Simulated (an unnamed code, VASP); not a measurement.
Two plane-wave programs on Hg2O

```
CELL_PARAMETERS angstrom
3.63790 -0.18277 -0.03205
0.26812 3.63189 -0.06624
0.87545 0.81844 5.06254
ATOMIC_POSITIONS crystal
Hg 0.28372 0.30994 0.20117
Hg 0.91295 0.93928 0.63099
O 0.43337 0.78966 0.91612
```

Alike in both runs: functional PBE; k mesh 10 × 10 × 8; occupations gaussian, width 0.1 eV; no spin polarisation.

The unnamed code relaxed the structure, and its values are those at the end. VASP's run is a single point on that final structure, the one shown.

|  | VASP | unnamed code |
| --- | --- | --- |
| version | VASP 6.6.1 | unnamed code |
| potentials or method | VASP PAW PBE potentials, release 64 (Hg, O) | scalar-relativistic, plane waves, PAW |
| plane-wave cutoff (eV) | 520 | 420 |
| valence electrons in the cell | 30 | 46 |

VASP gave:

| Quantity | Value |
| --- | --- |
| gap on the k mesh at the Fermi level (eV) | none |
| pressure (GPa) | 0.8 |
| rms of the force components (eV/Å) | 0.044 |

Q: Estimate the unnamed code's values.

A: gap on the k mesh at the Fermi level (eV): none; pressure (GPa): 0.0; rms of the force components (eV/Å): 0.000.

A gap of «none» marks a metal or a gap that the smearing closes. VASP's potentials hold 30 valence electrons a cell and the unnamed code's 46, so a difference there can come from the potentials and not from the codes.

Spin-orbit coupling is off throughout.

Run times:

|  | unnamed code | VASP |
| --- | --- | --- |
| wall time | 15 min | not given |
| run on | 1 thread | 1 core |
| processor | Arm Neoverse V1 | Intel Xeon Platinum 8488C (Sapphire Rapids) |
| launch command | `dft run input.yaml --threads 1 --pin off --max-ram 2560MiB --backend cpu --events-out ev --progress --plain --runs-dir out` | `mpirun -np 1 vasp_std > vasp.out` |

Each time is that of a single run on a host shared with other jobs, which can slow it. The unnamed code's time covers its whole relaxation, of 13 steps. The unnamed code was a development build.
